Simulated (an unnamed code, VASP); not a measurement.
**Ga2AsP: VASP beside the unnamed code**

INCAR

```
PREC     = Accurate       # precision mode
ENCUT    = 520            # plane-wave cutoff, eV
EDIFF    = 1E-6           # SCF threshold, eV
ISMEAR   = -1             # smearing method
SIGMA    = 0.02           # smearing width, eV
LREAL    = False          # projectors in reciprocal space
LASPH    = True           # aspherical terms in the spheres
NELM     = 100            # most SCF steps
ALGO     = Normal         # electronic algorithm
ISIF     = 2              # what is computed and relaxed
LWAVE    = False          # write WAVECAR
LCHARG   = True           # write CHGCAR
GGA      = PE             # functional
LELF     = True           # ELF
LVHAR    = True         
NBANDS   = 26             # bands
```

The input KPOINTS:

```
Automatic mesh
0
Gamma
  6 6 6
```

File POSCAR:

```
Ga2AsP
1.0
    3.7559907722      0.0000000000      0.0000000000
    0.0000000000      3.7559907722      0.0000000000
    0.0000000000      0.0000000000      5.5531814462
P Ga As
1 2 1
Direct
    0.0000000000      0.0000000000      0.0000000000
    0.0000000000      0.5000000000      0.7587640145
    0.5000000000      0.0000000000      0.2412359855
    0.5000000000      0.5000000000      0.5000000000
```

Input for the unnamed code:

```yaml
crystal:
  lattice:
    - [3.7559907722, 0.0, 0.0]
    - [0.0, 3.7559907722, 0.0]
    - [0.0, 0.0, 5.5531814462]
  atoms:
    - { symbol: P, position: [0.0, 0.0, 0.0] }
    - { symbol: Ga, position: [0.0, 0.5, 0.7587640145] }
    - { symbol: As, position: [0.5, 0.5, 0.5] }
    - { symbol: Ga, position: [0.5, 0.0, 0.2412359855] }
kpoints:
  mp_grid: { grid: [6, 6, 6] }
  band_path:
    path:
      - [0.0, 0.0, 0.0]
      - [0.0, 0.5, 0.0]
      - [0.5, 0.5, 0.0]
      - [0.0, 0.0, 0.5]
      - [0.0, 0.5, 0.5]
      - [0.5, 0.5, 0.5]
    npoints: 1
hamiltonian:
  xc: pbe
scf:
  occupations: { method: fermi_dirac, width: 0.02 }
  n_extra_bands: 5
output:
  forces: true
  stress: true
  eigenvalues: true
```

Change from the starting cell: biaxial_xy strain -4.5%.

Alike in both runs: task single point; functional PBE; k mesh 6 × 6 × 6; occupations fermi-dirac, width 0.02 eV; no spin polarisation.

|  | VASP | unnamed code |
| --- | --- | --- |
| version | VASP 6.6.1 | unnamed code |
| potentials or method | VASP PAW PBE potentials, release 64 (P, Ga_d, As) | plane waves, PAW |
| plane-wave cutoff (eV) | 520 | 420 |
| valence electrons in the cell | 36 | 46 |

The unnamed code gave:

| Item | Value |
| --- | --- |
| gap on the k mesh at the Fermi level (eV) | 0.86 |
| pressure (GPa) | 11.6 |
| rms of the force components (eV/Å) | 0.026 |

Task: Estimate VASP's values.

Result: gap on the k mesh at the Fermi level (eV): 0.86; pressure (GPa): 11.7; rms of the force components (eV/Å): 0.037.

VASP's potentials hold 36 valence electrons a cell and the unnamed code's 46, so a difference there can come from the potentials and not from the codes.
